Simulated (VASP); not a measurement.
Crystal: TlPtN.

```
Tl Pt N
1.0
     3.23966    0.00000    0.00000
     0.00000    3.23966    0.00000
     0.00000    0.00000    6.35386
Tl Pt N
1 1 1
Direct
  0.50000 0.50000 0.50000
  0.50000 0.50000 0.00000
  0.00000 0.00000 0.00000
```

The cell was generated, and may not be a known phase.

```yaml
Program: VASP 6.6.1
Task: relaxation of cell and atoms
Functional: PBE
Potentials_or_basis: VASP PAW PBE potentials, release 64 (Tl_d, Pt, N)
Cutoff: 600 eV
k_mesh: 4 × 4 × 2
Occupations: gaussian, width 0.15 eV
Spin: no spin polarisation
```

At the start: pressure -12.5 GPa; volume 22.23 Å³/atom.

**Question.** Where does the relaxation end?

**Answer.** Over 9 steps the energy falls by 260.8 meV/atom and the volume is 19.14 Å³/atom (-13.9 %); space group P4/mmm (No. 123, to 0.1 Å) before and after.

The path:
```csv
step,energy change (eV),largest force (eV/Å),pressure (GPa),volume (Å³)
1,0.0000,0.0000,-12.45,66.69
2,-0.5091,0.0000,15.71,51.14
3,-0.7646,0.0000,0.30,55.75
4,-0.7651,0.0000,0.83,55.54
5,-0.7762,0.0000,0.69,56.15
6,-0.7810,0.0000,0.70,57.38
7,-0.7818,0.0000,0.66,57.07
8,-0.7803,0.0000,-1.05,58.03
9,-0.7825,0.0000,0.00,57.41
```

Final structure:
```xyz
3
Lattice="2.9629 0.0000 0.0000 0.0000 2.9629 0.0000 0.0000 0.0000 6.5398" Properties=species:S:1:pos:R:3 pbc="T T T"
Tl    1.4815    1.4815    3.2699
Pt    1.4815    1.4815    0.0000
N     0.0000    0.0000    0.0000
```

Caveat: the k points lie up to 0.53 Å⁻¹ apart in the final cell, too coarse for converged energies and pressures of a metal.

The PBE cell relaxation behind this (3 atoms in its input) took 2.5 min on one MPI rank of Intel Xeon (Emerald Rapids). Command: `mpirun -np 1 vasp_std > vasp.out`. The host was shared with other jobs.
